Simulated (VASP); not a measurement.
# Li2As (R-3m) in VASP: single point with PBE

Aim: the single point of Li2As with PBE.

Everything below comes from runs of VASP 6.6.1. Logs are shortened: lines on timing, memory, paths and dates and some standing lists are left out, and cuts for length are marked.

## 1. The cell of the first run

The structure is trigonal, space group R-3m (No. 166). The conventional cell has a = 4.128 Å, b = 4.128 Å, c = 11.201 Å, α = 90.00°, β = 90.00°, γ = 120.00°. Li (site symmetry 3m) has 4 As at 2.62 to 2.64 Å and 6 Li at 2.84 to 3.23 Å within 3.5 Å. As (site symmetry -3m) has 8 Li at 2.62 to 2.64 Å within 3.5 Å.

## 2. Single point, PBE

INCAR reads:

```
SYSTEM = Li2As
PREC = Accurate ; ENCUT = 750
EDIFF = 1E-6 ; ISMEAR = 0
SIGMA = 0.1 ; LREAL = .False.
LASPH = .True. ; NELM = 120
ALGO = Normal ; ISIF = 2
LWAVE = .False. ; LCHARG = .False.
GGA = PE ; NBANDS = 12
GGA_COMPAT = .False.
```

KPOINTS reads:

```
Automatic mesh
0
Gamma
  6 6 6
  0 0 0
```

POSCAR reads:

```
Li2As
1.0
    2.0640795752      1.1916968984      3.7338315357
   -2.0640795752      1.1916968984      3.7338315357
    0.0000000000     -2.3833937967      3.7338315357
Li As
2 1
Direct
    0.7641937625      0.7641937625      0.7641937625
    0.2358062375      0.2358062375      0.2358062375
    0.0000000000      0.0000000000      0.0000000000
```

Potentials or basis: VASP PAW PBE potentials, release 64 (Li_sv, As).

Command:

```bash
> cat potpaw_PBE.64/Li_sv/POTCAR potpaw_PBE.64/As/POTCAR > POTCAR
> mpirun -np 1 vasp_std > vasp.out
```

OUTCAR:

```text
SYSTEM = Li2As
   PREC = Accurate
   ENCUT = 750
   EDIFF = 1E-6
   ISMEAR = 0
   LREAL = .False.
   LASPH = .True.
   NELM = 120
   ISIF = 2
   GGA = PE

 ion  position               nearest neighbor table
   1  0.764  0.764  0.764-   3 2.62   3 2.62   3 2.62   3 2.64
   2  0.236  0.236  0.236-   3 2.62   3 2.62   3 2.62   3 2.64
   3  0.000  0.000  0.000-   1 2.62   2 2.62   1 2.62   1 2.62   2 2.62   2 2.62   2 2.64   1 2.64

  LATTYP: Found a trigonal (rhomboedric) cell.
 ALAT       =     4.4296798899
 COS(alpha) =     0.5657516448

  Lattice vectors:

 A1 = (   2.0640795752,   1.1916968984,   3.7338315357)
 A2 = (  -2.0640795752,   1.1916968984,   3.7338315357)
 A3 = (   0.0000000000,  -2.3833937967,   3.7338315357)

Analysis of symmetry for initial positions (statically):
=====================================================================
 Subroutine PRICEL returns:
 Original cell was already a primitive cell.

 Routine SETGRP: Setting up the symmetry group for a
 trigonal (rhombohedral) supercell.

 Subroutine GETGRP returns: Found 12 space group operations
 (whereof 12 operations were pure point group operations)
 out of a pool of 12 trial point group operations.

The static configuration has the point symmetry D_3d.

Analysis of symmetry for dynamics (positions and initial velocities):
=====================================================================
 Subroutine PRICEL returns:
 Original cell was already a primitive cell.

 Routine SETGRP: Setting up the symmetry group for a
 trigonal (rhombohedral) supercell.

 Subroutine GETGRP returns: Found 12 space group operations
 (whereof 12 operations were pure point group operations)
 out of a pool of 12 trial point group operations.

The dynamic configuration has the point symmetry D_3d.

 Subroutine INISYM returns: Found 12 space group operations
 (whereof 12 operations are pure point group operations),
 and found     1 'primitive' translations

----------------------------------------------------------------------------------------

                                     Primitive cell

  volume of cell :      55.1059

  direct lattice vectors                    reciprocal lattice vectors
     2.064079575  1.191696898  3.733831536     0.242238723  0.139856592  0.089273801
    -2.064079575  1.191696898  3.733831536    -0.242238723  0.139856592  0.089273801
     0.000000000 -2.383393797  3.733831536     0.000000000 -0.279713184  0.089273801

  length of vectors
     4.429679890  4.429679890  4.429679890     0.293614163  0.293614163  0.293614163

  position of ions in fractional coordinates (direct lattice)
     0.764193762  0.764193762  0.764193762
     0.235806238  0.235806238  0.235806238
     0.000000000  0.000000000  0.000000000

  ion indices of the primitive-cell ions
   primitive index   ion index
                 1           1
                 2           2
                 3           3

----------------------------------------------------------------------------------------

 KPOINTS: Automatic mesh

Automatic generation of k-mesh.
 Grid dimensions read from file:
 generate k-points for:    6    6    6

 Generating k-lattice:

  Cartesian coordinates                     Fractional coordinates (reciprocal lattice)
     0.040373120  0.023309432  0.014878967     0.166666667 -0.000000000  0.000000000
    -0.040373120  0.023309432  0.014878967    -0.000000000  0.166666667  0.000000000
     0.000000000 -0.046618864  0.014878967     0.000000000  0.000000000  0.166666667

  Length of vectors
     0.048935694  0.048935694  0.048935694

  Shift w.r.t. Gamma in fractional coordinates (k-lattice)
     0.000000000  0.000000000  0.000000000

 Subroutine IBZKPT returns following result:
 ===========================================

 Found     32 irreducible k-points:

 Following reciprocal coordinates:
            Coordinates               Weight
  0.000000  0.000000  0.000000      1.000000
  0.166667 -0.000000  0.000000      6.000000
  0.333333  0.000000  0.000000      6.000000
  0.500000 -0.000000  0.000000      3.000000
  0.166667  0.166667  0.000000      6.000000
  0.333333  0.166667  0.000000     12.000000
[... 16 lines left out ...]
  0.500000  0.500000  0.166667      6.000000
 -0.333333  0.500000  0.166667     12.000000
 [... further k-points ...]
   k-points           NKPTS =     32   k-points in BZ     NKDIM =     32   number of bands    NBANDS=     12
   number of dos      NEDOS =    301   number of ions     NIONS =      3
   total plane-waves  NPLWV =  64000
   dimension x,y,z NGX =    40 NGY =   40 NGZ =   40
   dimension x,y,z NGXF=    80 NGYF=   80 NGZF=   80
   ions per type =               2   1
   NGX,Y,Z   is equivalent  to a cutoff of  15.01, 15.01, 15.01 a.u.
   NGXF,Y,Z  is equivalent  to a cutoff of  30.02, 30.02, 30.02 a.u.
 SYSTEM =  Li2As
   PREC   = accura    normal or accurate (medium, high low for compatibility)
   ISTART =      0    job   : 0-new  1-cont  2-samecut
   ICHARG =      2    charge: 1-file 2-atom 10-const
   ISPIN  =      1    spin polarized calculation?
   LNONCOLLINEAR =      F non collinear calculations
   LSORBIT =      F    spin-orbit coupling
   LASPH  =      T    aspherical Exc in radial PAW
   ENCUT  =  750.0 eV  55.12 Ry    7.42 a.u.   9.89  9.89  9.89*2*pi/ulx,y,z
   NELM   =    120;   NELMIN=  2; NELMDL= -5     # of ELM steps
   EDIFF  = 0.1E-05   stopping-criterion for ELM
   LREAL  =      F    real-space projection
   EDIFFG = 0.1E-04   stopping-criterion for IOM
   NSW    =      0    number of steps for IOM
   IBRION =     -1    ionic relax: 0-MD 1-quasi-New 2-CG
   NFREE  =      0    steps in history (QN), initial steepest desc. (CG)
   ISIF   =      2    stress and relaxation
   ISYM   =      2    0-nonsym 1-usesym 2-fastsym
   POTIM  = 0.5000    time-step for ionic-motion
   TEBEG  =    0.0;   TEEND  =   0.0 temperature during run
   PSTRESS=    0.0 pullay stress
   NELECT =      11.0000    total number of electrons
   NUPDOWN=      -1.0000    fix difference up-down
   EMIN   =  10.00;   EMAX   =-10.00  energy-range for DOS
   EFERMI =   0.00;   METHOD = LEGACY
   ISMEAR =     0;   SIGMA  =   0.10  broadening in eV -4-tet -1-fermi 0-gaus
   EFERMI_NEDOS =   21; number of points for ismear=-14 and -15
   IALGO  =     38    algorithm
   IMIX   =      4    mixing-type and parameters
     AMIX     =   0.40;   BMIX     =  1.00
     AMIX_MAG =   1.60;   BMIX_MAG =  1.00
  volume/ion in A,a.u.               =      18.37       123.96
  Fermi-wavevector in a.u.,A,eV,Ry     =   0.956767  1.808028 12.454823  0.915404
  Thomas-Fermi vector in A             =   2.085725
   LORBIT       =      0    0 simple, 1 ext, 2 COOP (PROOUT), +10 PAW based schemes
   GGA     = PE    functional components
   LHFCALC =     F    Hartree Fock is set to
   AEXX    =    0.0000 exact exchange contribution
   IVDW    =     0    specifies the selected vdW correction
   LEPSILON=     F    determine dielectric tensor
   LRPA    =     F    only Hartree local field effects (RPA)
 non-spin polarized calculation
 Gauss-broadening in eV      SIGMA  =   0.10
  energy-cutoff  :      750.00
  volume of cell :       55.11
 maximum number of plane-waves:      2583
   NGX = 19   NGY = 19   NGZ = 19

 number of electron      10.9999998 magnetization

 Free energy of the ion-electron system (eV)
  ---------------------------------------------------
  ext. energy  EPLUGINS =         0.00000000
  ---------------------------------------------------
  free energy    TOTEN  =        -9.80572757 eV

  energy without entropy =       -9.79615403  energy(sigma->0) =       -9.80094080

 E-fermi :   1.2413     XC(G=0):  -8.3243

 val. band max:        1.1998106791   @ k =   0.3333   0.0000   0.0000
 cond. band min:       1.2531760694   @ k =   0.3333   0.3333   0.1667
 fundamental gap:      0.0533653904
 Fermi energy:         1.2412891417

 k-point     1 :       0.0000    0.0000    0.0000
  band No.  band energies     occupation
      1     -43.7239      2.00000
      2     -43.6972      2.00000
      3      -8.5148      2.00000
      4       1.6093      0.00000
      5       2.3650      0.00000
      6       2.3650      0.00000
      7       4.6949      0.00000
      8       6.0973      0.00000
      9       6.8447      0.00000
     10       6.8447      0.00000
     11      11.3797      0.00000
     12      11.3797      0.00000

 k-point     2 :       0.1667   -0.0000    0.0000
  band No.  band energies     occupation
      1     -43.7221      2.00000
      2     -43.6988      2.00000
      3      -8.3743      2.00000
      4       0.8880      2.00000
      5       1.5160      0.00010
      6       2.1111      0.00000
      7       5.2344      0.00000
      8       6.7152      0.00000
      9       7.0917      0.00000
     10       7.6609      0.00000
     11       9.7990      0.00000
     12      10.1171      0.00000

 k-point     3 :       0.3333    0.0000    0.0000
  band No.  band energies     occupation
      1     -43.7173      2.00000
      2     -43.7032      2.00000
      3      -8.0511      2.00000
      4      -0.7979      2.00000
      5       1.1998      1.44252
      6       1.7145      0.00000
      7       5.9150      0.00000
      8       6.8303      0.00000
      9       6.8391      0.00000
     10       8.4969      0.00000
     11      10.3687      0.00000
     12      11.2760      0.00000
[... 286 lines left out ...]
 k-point    23 :       0.5000    0.5000    0.1667
  band No.  band energies     occupation
      1     -43.7157      2.00000
      2     -43.7046      2.00000
      3      -7.8544      2.00000
      4      -0.6200      2.00000
      5      -0.1477      2.00000
      6       0.8504      2.00000
      7       4.8301      0.00000
      8       7.3204      0.00000
      9      10.4034      0.00000
     10      10.4491      0.00000
     11      11.8587      0.00000
     12      12.0207      0.00000

 k-point    24 :      -0.3333    0.5000    0.1667
  band No.  band energies     occupation
      1     -43.7133      2.00000
      2     -43.7068      2.00000
      3      -7.7396      2.00000
      4      -0.5663      2.00000
      5      -0.1964      2.00000
      6       0.1360      2.00000
      7       5.2756      0.00000
      8       7.9055      0.00000
      9       8.5662      0.00000
     10      10.5677      0.00000
     11      11.7604      0.00000
     12      12.3995      0.00000

 [... further k-points ...]

------------------------ aborting loop because EDIFF is reached ----------------------------------------

  FORCE on cell =-STRESS in cart. coord.  units (eV):
  Direction    XX          YY          ZZ          XY          YZ          ZX
  --------------------------------------------------------------------------------------
  -------------------------------------------------------------------------------------
  Total       -0.0724838     -0.0724838     -0.0279513      0.0000000     -0.0000000      0.0000000
  in kB       -2.1074302     -2.1074302     -0.8126717      0.0000000     -0.0000000      0.0000000
  external PRESSURE =      -1.6758440 kB  Pullay stress =       0.0000000 kB

 VOLUME and BASIS-vectors are now :
 -----------------------------------------------------------------------------
  energy-cutoff  :      750.00
  volume of cell :       55.11
      direct lattice vectors                 reciprocal lattice vectors
     2.064079575  1.191696898  3.733831536     0.242238723  0.139856592  0.089273801
    -2.064079575  1.191696898  3.733831536    -0.242238723  0.139856592  0.089273801
     0.000000000 -2.383393797  3.733831536     0.000000000 -0.279713184  0.089273801

 POSITION                                       TOTAL-FORCE (eV/Angst)
 -----------------------------------------------------------------------------------
      0.00000      0.00000      8.56011        -0.000000     -0.000000     -0.032520
      0.00000      0.00000      2.64138        -0.000000      0.000000      0.032520
      0.00000      0.00000      0.00000         0.000000     -0.000000      0.000000
 -----------------------------------------------------------------------------------
    total drift:                                0.000000     -0.000000      0.000000

  FREE ENERGIE OF THE ION-ELECTRON SYSTEM (eV)
  ---------------------------------------------------
  free  energy   TOTEN  =        -9.8057275665 eV

  energy  without entropy=       -9.7961540268  energy(sigma->0) =       -9.80094080
```

It took 73 s on 1 thread of Intel Xeon (Emerald Rapids), shared host; peak memory 0.25 GiB.

Results:

- Free energy: -9.8057 eV
- Pressure: -0.2 GPa
- Largest force: 0.033 eV/Å
- Band gap on the k mesh: zero (an odd number of electrons rules out a gap without spin polarisation)

Forces in eV/Å, atoms in the order of the input:
```
Li   0.000  0.000 -0.033
Li   0.000  0.000  0.033
As   0.000  0.000  0.000
```

The gap in the log of VASP goes by the Fermi energy; the results here count the filled bands.